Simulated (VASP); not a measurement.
Wanted: the native input for a VASP 6.6.1 run.

* Task: relaxation of cell and atoms
* Functional: PBE
* Potentials or basis: VASP PAW PBE potentials, release 64 (K_sv, As)
* Cutoff: 600 eV
* k mesh: 6 × 6 × 4
* Occupations: gaussian, width 0.1 eV
* Spin: no spin polarisation
* Dipole correction: no
* Further INCAR settings: ALGO = Normal; EDIFF = 1e-06; IBRION = 2; EDIFFG = -0.04; NSW = 90; ISIF = 3

The structure of K2As3 lies in POSCAR:

```
K2As3
1.0
    4.6177653564      0.0000000000      0.0000000000
   -2.3088826782      3.9991021073      0.0000000000
    0.0000000000      0.0000000000      7.1844928006
K As
2 3
Direct
    0.3333333333      0.6666666667      0.2450000000
    0.6666666667      0.3333333333      0.7550000000
    0.0000000000      0.0000000000      0.0000000000
    0.3333333333      0.6666666667      0.6450000000
    0.6666666667      0.3333333333      0.3550000000
```

The input as run:

INCAR

```
PREC = Accurate ; ENCUT = 600
EDIFF = 1E-6 ; ISMEAR = 0
SIGMA = 0.1 ; LREAL = False
LASPH = True ; NELM = 80
ALGO = Normal ; ISIF = 3
LWAVE = False ; LCHARG = False
GGA = PE ; IBRION = 2
NSW = 90 ; EDIFFG = -0.04
```

KPOINTS

```
regular mesh
0
Gamma
  6 6 4
```

Potentials or basis: VASP PAW PBE potentials, release 64 (K_sv, As).

Run with:

```console
$ cat potpaw_PBE.64/K_sv/POTCAR potpaw_PBE.64/As/POTCAR > POTCAR
$ mpirun -np 1 vasp_std > vasp.out
```

It gave:

| Property | Result |
| --- | --- |
| Relaxed volume | 33.35 Å³/atom |
| Relaxed cell | a = 3.894 Å, b = 3.894 Å, c = 12.698 Å, α = 90.00°, β = 90.00°, γ = 120.00° |
| Space group after relaxing (to 0.1 Å) | P-3m1 (No. 164) |
| Pressure after relaxing | 0.0 GPa |
| Largest force after relaxing | 0.022 eV/Å |
| Band gap on the k mesh | zero (an odd number of electrons rules out a gap without spin polarisation) |

Caveat: the volume moved by over 15 % at a fixed basis, so the end points are rough; an odd number of electrons without spin polarisation forces a metal; a magnetic or distorted state may lie lower.

Wall time 51 min on 1 thread of Intel(R) Xeon(R) Platinum 8259CL CPU @ 2.50GHz (Skylake/Cascade Lake), with other jobs on the host, peak memory 0.36 GiB.
